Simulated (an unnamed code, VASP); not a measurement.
# SnO2 in VASP and in the unnamed code

Contents of INCAR:

```
SYSTEM = SnO2
PREC = Accurate
ENCUT = 520
EDIFF = 1E-6
ISMEAR = 0
SIGMA = 0.05
LREAL = .False.
LASPH = .True.
NELM = 60
ALGO = Normal
ISIF = 2
LWAVE = .False.
LCHARG = .False.
GGA = PE
NBANDS = 35
```

The input KPOINTS:

```
Automatic mesh
0
Gamma
  6 6 8
  0 0 0
```

The input POSCAR:

```
SnO2
1.0
    4.8265176357      0.0000000000      0.0000000000
    0.0000000000      4.8283676035      0.0000000000
    0.0000000000      0.0000000000      3.2381666599
Sn O
2 4
Direct
    0.4710571835      0.4710819201      0.4252138107
   -0.0289428165     -0.0289180799     -0.0747861893
    0.3064962475      0.3066616298      0.0000000000
    0.8064962475      0.1933383702      0.5000000000
    0.1935037525      0.8066616298      0.5000000000
    0.6935037525      0.6933383702      0.0000000000
```

Input for the unnamed code:

```yaml
crystal:
  lattice:
    - [4.8265176357, 0.0, 0.0]
    - [0.0, 4.8283676035, 0.0]
    - [0.0, 0.0, 3.2381666599]
  atoms:
    - { symbol: Sn, position: [0.4710571835, 0.4710819201, 0.4252138107] }
    - { symbol: Sn, position: [-0.0289428165, -0.0289180799, -0.0747861893] }
    - { symbol: O, position: [0.3064962475, 0.3066616298, 0.0] }
    - { symbol: O, position: [0.8064962475, 0.1933383702, 0.5] }
    - { symbol: O, position: [0.1935037525, 0.8066616298, 0.5] }
    - { symbol: O, position: [0.6935037525, 0.6933383702, 0.0] }
basis:
  ecutwfc: 420
kpoints:
  mp_grid: { grid: [6, 6, 8] }
hamiltonian:
  xc: pbe
scf:
  occupations: { method: gaussian, width: 0.05 }
output:
  forces: true
  stress: true
  eigenvalues: true
```

Change from the starting cell: all Sn atoms moved +0.312 Å, as atom 1 towards its neighbour atom 3 (O) at 2.089 Å.

Alike in both runs: task single point; functional PBE; k mesh 6 × 6 × 8; occupations gaussian, width 0.05 eV; no spin polarisation.

```csv
,VASP,unnamed code
version,VASP 6.6.1,unnamed code
potentials or method,"VASP PAW PBE potentials, release 64 (Sn_d, O)","scalar-relativistic, plane waves, PAW"
plane-wave cutoff (eV),520,420
valence electrons in the cell,52,52
```

VASP gave:

```
gap on the k mesh at the Fermi level (eV)                     : 0.76
least direct gap on the mesh (eV)                             : 0.76
pressure (GPa)                                                : 12.7
traceless stress, the component that is largest in VASP (GPa) : 5.35
rms of the force components (eV/Å)                            : 2.926
```

Q: What did the unnamed code give for the same quantities?

A: gap on the k mesh at the Fermi level (eV): 0.78; least direct gap on the mesh (eV): 0.78; pressure (GPa): 12.4; traceless stress, the component that is largest in VASP (GPa): 5.60; rms of the force components (eV/Å): 2.932.

Atom by atom the forces differ by 0.038 eV/Å (rms over components). With one functional, cell and mesh, what is left measures potentials, basis and numerics.

Run times:

- unnamed code: 34 s of wall time on 1 thread of an Arm Neoverse V2, started by `dft run input.yaml --threads 1 --pin off --max-ram 2560MiB --backend cpu --events-out ev --progress --plain --runs-dir out`.

Each time is that of a single run on a host shared with other jobs, which can slow it. A time includes anything else that the run computed. The unnamed code was a development build. These times show the scale of the cost.
